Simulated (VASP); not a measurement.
Here is a VASP 6.6.1 calculation.

Contents of INCAR:

```
PREC = Accurate
ENCUT = 600
EDIFF = 1E-6
ISMEAR = 0
SIGMA = 0.2
LREAL = F
LASPH = T
NELM = 200
ALGO = Normal
ISIF = 2
LWAVE = F
LCHARG = F
GGA = PE
NBANDS = 37
GGA_COMPAT = F
LMAXMIX = 6
```

The input KPOINTS:

```
Automatic mesh
0
Gamma
  3 3 3
```

POSCAR

```
Tb4WO
1.0
    5.1930657306      0.0000000000      0.0000000000
    0.0000000000      5.1930657306      0.0000000000
    0.0000000000      0.0000000000      5.0942010292
Tb W O
4 1 1
Direct
    0.0000000000      0.0000000000      0.0000000000
    0.0000000000      0.5000000000      0.5053321893
    0.5000000000      0.0000000000      0.4946678107
    0.0000000000      0.0000000000      0.5000000000
    0.5000000000      0.5000000000      0.0000000000
    0.5000000000      0.5000000000      0.5000000000
```

Potentials or basis: VASP PAW PBE potentials, release 64 (Tb_3, W_sv, O), 4f in core.

Launch:

```bash
$ cat potpaw_PBE.64/Tb_3/POTCAR potpaw_PBE.64/W_sv/POTCAR potpaw_PBE.64/O/POTCAR > POTCAR
$ mpirun -np 1 vasp_std > vasp.out
```

(1) What does it give for the pressure?

(2) What does it give for the band gap on the k mesh?

(3) Predict the largest force.

Answers

(1) 0.8 GPa.

(2) zero (bands 28 and 29 overlap by 0.52 eV).

(3) 0.038 eV/Å.

Caveat: the k points lie up to 0.41 Å⁻¹ apart, too coarse for converged energies and pressures of a metal; spin-orbit coupling is left out, which moves the levels of the heavy elements; the 4f electrons are frozen in the core, so they carry no moment and show no levels; the run has no spin polarisation.

Run time: the PBE single point behind this (6 atoms in its input) needed 45 s of wall time on one MPI rank of Intel Xeon Platinum 8488C (Sapphire Rapids). The host was shared, so the time is rough.
